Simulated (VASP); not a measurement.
# Li2Rh (P-3m1) in VASP: further runs, part 2 of 2

VASP 6.6.1.

**3. Relaxation of shape and atoms at fixed volume, PBE (13.84 Å³/atom)**

This run uses another cell than the first one, of 13.84 Å³/atom.

Input file INCAR:

```
SYSTEM = Li2Rh
PREC     = Accurate       ! precision mode
ENCUT    = 600            ! plane-wave cutoff, eV
EDIFF    = 1E-6           ! SCF threshold, eV
ISMEAR   = 0              ! smearing method
SIGMA    = 0.1            ! smearing width, eV
LREAL    = .FALSE.        ! projectors in reciprocal space
LASPH    = .TRUE.         ! aspherical terms in the spheres
NELM     = 80             ! most SCF steps
ALGO     = Fast           ! electronic algorithm
ISIF     = 4              ! what is computed and relaxed
LWAVE    = .FALSE.        ! write WAVECAR
LCHARG   = .FALSE.        ! write CHGCAR
GGA      = PE             ! functional
IBRION   = 2              ! ionic algorithm
NSW      = 50             ! ionic steps
EDIFFG   = -0.01          ! ionic threshold
```

Input file KPOINTS:

```
Automatic mesh
0
G
  18 18 8
  0 0 0
```

Input file POSCAR:

```
Li2Rh
1.0
    2.6757287806      0.0000000284      0.0000000000
   -1.3378644149      2.3172490834      0.0000000000
    0.0000000000      0.0000000000      6.6970041989
Li Rh
2 1
Direct
    0.3333333333      0.6666666667      0.3044073149
    0.6666666667      0.3333333333      0.6955926851
    0.0000000000      0.0000000000      0.0000000000
```

Potentials or basis: VASP PAW PBE potentials, release 64 (Li_sv, Rh_pv).

Launch:

```
$ cat potpaw_PBE.64/Li_sv/POTCAR potpaw_PBE.64/Rh_pv/POTCAR > POTCAR
$ mpirun -np 1 vasp_std > vasp.out
```

OUTCAR:

```text
SYSTEM = Li2Rh
   PREC = Accurate
   ENCUT = 600
   EDIFF = 1E-6
   ISMEAR = 0
   LREAL = .FALSE.
   LASPH = .TRUE.
   NELM = 80
   ISIF = 4
   GGA = PE
   IBRION = 2
   NSW = 50
   EDIFFG = -0.01

 ion  position               nearest neighbor table
   1  0.333  0.667  0.304-   3 2.56   3 2.56   3 2.56
   2  0.667  0.333  0.696-   3 2.56   3 2.56   3 2.56
   3  0.000  0.000  0.000-   1 2.56   2 2.56   1 2.56   2 2.56   2 2.56   1 2.56

  LATTYP: Found a hexagonal cell.
 ALAT       =     2.6757287806
 C/A-ratio  =     2.5028710860

  Lattice vectors:

 A1 = (   2.6757287806,   0.0000000284,   0.0000000000)
 A2 = (  -1.3378644149,   2.3172490834,   0.0000000000)
 A3 = (   0.0000000000,   0.0000000000,   6.6970041989)

Analysis of symmetry for initial positions (statically):
=====================================================================
 Subroutine PRICEL returns:
 Original cell was already a primitive cell.

 Routine SETGRP: Setting up the symmetry group for a
 hexagonal supercell.

 Subroutine GETGRP returns: Found 12 space group operations
 (whereof 12 operations were pure point group operations)
 out of a pool of 24 trial point group operations.

The static configuration has the point symmetry D_3d.

Analysis of symmetry for dynamics (positions and initial velocities):
=====================================================================
 Subroutine PRICEL returns:
[... 350 lines left out ...]
  ---------------------------------------------------
  ext. energy  EPLUGINS =         0.00000000
  ---------------------------------------------------
  free energy    TOTEN  =       -11.42911072 eV

  energy without entropy =      -11.41901228  energy(sigma->0) =      -11.42406150

 E-fermi :   4.7787     XC(G=0):  -9.9852

 val. band max:        4.7742999585   @ k =   0.3333   0.0556   0.3750
 cond. band min:       4.7822429637   @ k =  -0.0556   0.3333   0.1250
 fundamental gap:      0.0079430053
 Fermi energy:         4.7787284189

 k-point     1 :       0.0000    0.0000    0.0000
  band No.  band energies     occupation
      1     -40.9942      2.00000
      2     -40.8749      2.00000
      3     -40.8716      2.00000
      4     -40.8716      2.00000
      5     -40.7306      2.00000
      6      -0.9475      2.00000
      7       1.1651      2.00000
      8       2.7877      2.00000
      9       2.7877      2.00000
     10       3.2507      2.00000
     11       3.7930      2.00000
     12       4.9557      0.01234
     13       4.9557      0.01234
     14      11.9393      0.00000
[... 377 lines left out ...]
      1     -41.4101      2.00000
      2     -41.0476      2.00000
      3     -40.8418      2.00000
      4     -40.8131      2.00000
      5     -40.7524      2.00000
      6       0.5452      2.00000
      7       1.3604      2.00000
      8       3.0751      2.00000
      9       3.8668      2.00000
     10       4.5163      1.99979
     11       6.4233      0.00000
     12       7.3431      0.00000
     13       8.3242      0.00000
     14      10.3531      0.00000

 [... further k-points ...]

------------------------ aborting loop because EDIFF is reached ----------------------------------------

  FORCE on cell =-STRESS in cart. coord.  units (eV):
  Direction    XX          YY          ZZ          XY          YZ          ZX
  --------------------------------------------------------------------------------------
  -------------------------------------------------------------------------------------
  Total        0.8708025      0.8708025      0.9127313     -0.0000000      0.0000000     -0.0000000
  in kB       33.5996579     33.5996579     35.2174685     -0.0000000      0.0000000     -0.0000000
  external PRESSURE =      34.1389281 kB  Pullay stress =       0.0000000 kB
[... 18 lines left out ...]
  FREE ENERGIE OF THE ION-ELECTRON SYSTEM (eV)
  ---------------------------------------------------
  free  energy   TOTEN  =       -11.4291107226 eV

  energy  without entropy=      -11.4190122760  energy(sigma->0) =      -11.42406150

 reached required accuracy - stopping structural energy minimisation
```

Wall time 20 min (1 thread of Intel Xeon 8259CL, shared host); peak memory 0.34 GiB.

Results:

```
Free energy                  : -11.4291 eV
Energy gained by relaxing    : 1.0 meV/atom
Ionic steps                  : 6
Pressure after relaxing      : 3.4 GPa
Largest force after relaxing : 0.007 eV/Å
Band gap on the k mesh       : zero (an odd number of electrons rules out a gap without spin polarisation)
```

Forces in eV/Å, atoms in the order of the input:
```
Li   0.000  0.000 -0.007
Li   0.000  0.000  0.007
Rh   0.000  0.000  0.000
```

Stress tensor (GPa, compression positive):
```
3.36 0.00 0.00
0.00 3.36 0.00
0.00 0.00 3.52
```

The path:
```
step  energy change (eV)  largest force (eV/Å)  pressure (GPa)  volume (Å³)
   1              0.0000                0.0986            4.22        41.52
   2             -0.0013                0.0816            3.99        41.52
   3             -0.0025                0.0319            3.48        41.52
   4             -0.0029                0.0081            3.43        41.52
   5             -0.0029                0.0032            3.42        41.52
   6             -0.0029                0.0074            3.41        41.52
```

Final structure:
```
Li Rh
1.0
     2.68495    0.00000    0.00000
    -1.34248    2.32524    0.00000
     0.00000    0.00000    6.65107
Li Rh
2 1
Cartesian
  0.0000 1.5502 2.0492
  1.3425 0.7751 4.6019
  1.3425 2.3252 0.0000
```

Caveat: the cutoff is under 1.25 times the usual one of these potentials, so pressure, stress and relaxed cells hold a basis-set (Pulay) error.

**4. Single point, PBE**

This run uses another cell than the first one, of 14.72 Å³/atom.

Input file INCAR:

```
PREC     = Accurate       # precision mode
ENCUT    = 750            # plane-wave cutoff, eV
EDIFF    = 1E-6           # SCF threshold, eV
ISMEAR   = 0              # smearing method
SIGMA    = 0.1            # smearing width, eV
LREAL    = F              # projectors in reciprocal space
LASPH    = T              # aspherical terms in the spheres
NELM     = 120            # most SCF steps
ALGO     = Normal         # electronic algorithm
ISIF     = 2              # what is computed and relaxed
LWAVE    = F              # write WAVECAR
LCHARG   = T              # write CHGCAR
GGA      = PE             # functional
LELF     = T              # ELF
LVHAR    = T            
NBANDS   = 18             # bands
GGA_COMPAT= F
```

Input file KPOINTS:

```
regular mesh
0
Gamma
  18 18 8
```

Input file POSCAR:

```
Li2Rh
1.0
    2.7225477166      0.0000000289      0.0000000000
   -1.3612738833      2.3577954712      0.0000000000
    0.0000000000      0.0000000000      6.8815441000
Li Rh
2 1
Direct
    0.3333333333      0.6666666667      0.3008300000
    0.6666666667      0.3333333333      0.6991700000
    0.0000000000      0.0000000000      0.0000000000
```

Launch:

```
$ cat potpaw_PBE.64/Li_sv/POTCAR potpaw_PBE.64/Rh_pv/POTCAR > POTCAR
$ mpirun -np 1 vasp_std > vasp.out
```

Wall time 3 min (1 thread of Intel Xeon (Emerald Rapids), shared host); peak memory 0.44 GiB.

It converged, with:

```
Free energy            : -11.4607 eV
Pressure               : -0.1 GPa
Band gap on the k mesh : zero (an odd number of electrons rules out a gap without spin polarisation)
```

Forces on the atoms (eV/Å):
```
Li   0.000  0.000  0.003
Li   0.000  0.000 -0.003
Rh   0.000  0.000  0.000
```

Levels at points of the mesh, in eV from the Fermi level:
```csv
k point,band 6,band 7,band 8,band 9,band 10,band 11,band 12,band 13,band 14,band 15
"(0.00, 0.00, 0.00)",-5.55,-3.46,-1.88,-1.88,-1.50,-1.04,0.15,0.15,6.31,10.55
"(0.50, 0.00, 0.00)",-4.38,-3.39,-1.59,-0.51,0.98,1.32,2.39,2.85,5.08,7.36
"(0.00, 0.00, 0.50)",-5.51,-3.03,-2.93,-1.88,-1.88,0.15,0.15,0.49,4.78,13.96
"(0.50, 0.00, 0.50)",-4.38,-3.38,-1.48,-0.51,0.53,1.32,2.45,2.93,5.67,7.28
```

**5. Overview**

| task | cell | cutoff (eV) | gap on the mesh (eV) | pressure (GPa) |
| --- | --- | --- | --- | --- |
| relaxation of shape and atoms at fixed volume | relaxed from a = 2.655, b = 2.655, c = 6.584 Å, angles 90.0, 90.0, 120.0°, 3 atoms, atomic positions A | 600 | none | 5.9 |
| relaxation of shape and atoms at fixed volume | relaxed from a = 2.676, b = 2.676, c = 6.697 Å, angles 90.0, 90.0, 120.0°, 3 atoms, atomic positions B | 600 | none | 3.4 |
| single point | a = 2.723, b = 2.723, c = 6.882 Å, angles 90.0, 90.0, 120.0°, 3 atoms, atomic positions C | 750 | none | -0.1 |

Alike in all rows: level PBE; potentials or basis VASP PAW PBE potentials, release 64 (Li_sv, Rh_pv); no spin polarisation; k mesh 18 × 18 × 8; smearing gaussian 0.1 eV.

Caveats: the cutoff is under 1.25 times the usual one of these potentials, so pressure, stress and relaxed cells hold a basis-set (Pulay) error (at least some runs).

Absolute energies hang on the potentials; compare differences alone.
